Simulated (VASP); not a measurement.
Set up this calculation in VASP 6.6.1, as the native input.

- Task: single point
- Functional: HF
- Potentials or basis: VASP PAW PBE potentials, release 64 (Hf_pv, C)
- Cutoff: 520 eV
- k mesh: 6 × 3 × 5
- Occupations: fermi-dirac, width 0.05 eV
- Spin: no spin polarisation
- Dipole correction: no
- Grid for exact exchange (PRECFOCK): Normal
- Further INCAR settings: ALGO = Normal; EDIFF = 1e-06; NBANDS = 14
- Share of exact exchange: 1

HfC:

```
CELL_PARAMETERS angstrom
2.43943 0.00000 0.00000
0.00000 4.69500 0.00000
0.00000 0.00000 2.56227
ATOMIC_POSITIONS crystal
Hf 0.00000 0.00000 0.00000
C 0.00000 0.50000 0.75000
```

These files were run (other wordings do the same):

POSCAR

```
HfC
1.0
    2.4394258800      0.0000000000      0.0000000000
    0.0000000000      4.6949966100      0.0000000000
    0.0000000000      0.0000000000      2.5622747300
Hf C
1 1
Direct
    0.0000000000      0.0000000000      0.0000000000
    0.0000000000      0.5000000000      0.7500000000
```

INCAR.step1

```
SYSTEM = HfC
  ALGO = Normal
  EDIFF = 1E-5
  ENCUT = 520
  GGA = PE
  GGA_COMPAT = .FALSE.
  ISIF = 2
  ISMEAR = -1
  LASPH = .TRUE.
  LCHARG = .FALSE.
  LREAL = .FALSE.
  LWAVE = .TRUE.
  NBANDS = 14
  NELM = 120
  PREC = Accurate
  SIGMA = 0.05
```

INCAR.step2

```
SYSTEM = HfC
  AEXX = 1.0
  AGGAC = 0.0
  ALDAC = 0.0
  ALGO = Normal
  EDIFF = 1E-6
  ENCUT = 520
  GGA = PE
  GGA_COMPAT = .FALSE.
  ISIF = 2
  ISMEAR = -1
  ISTART = 1
  LASPH = .TRUE.
  LCHARG = .FALSE.
  LHFCALC = .TRUE.
  LREAL = .FALSE.
  LWAVE = .FALSE.
  NBANDS = 14
  NELM = 120
  PREC = Accurate
  PRECFOCK = Normal
  SIGMA = 0.05
```

KPOINTS

```
k-points
0
G
  6 3 5
  0 0 0
```

Potentials or basis: VASP PAW PBE potentials, release 64 (Hf_pv, C).

Launch:

```console
$ cat potpaw_PBE.64/Hf_pv/POTCAR potpaw_PBE.64/C/POTCAR > POTCAR
$ cp INCAR.step1 INCAR
$ mpirun -np 1 vasp_std > vasp.out
$ cp INCAR.step2 INCAR
$ mpirun -np 1 vasp_std > vasp.out
```

Results of the run:

```yaml
Pressure: 13.4 GPa
Largest_force: 0.226 eV/Å
Band_gap_on_the_k_mesh: zero (bands 7 and 8 overlap by 4.72 eV)
```

Caveat: the k points lie up to 0.49 Å⁻¹ apart, too coarse for converged energies and pressures of a metal; the PAW data sets were made with another functional, which shifts forces and pressure a little; spin-orbit coupling is left out, which moves the levels of the heavy elements.

It took 14 min on 1 thread of Oxide Virtual Turin-like Processor (shared host), peak memory 0.12 GiB.
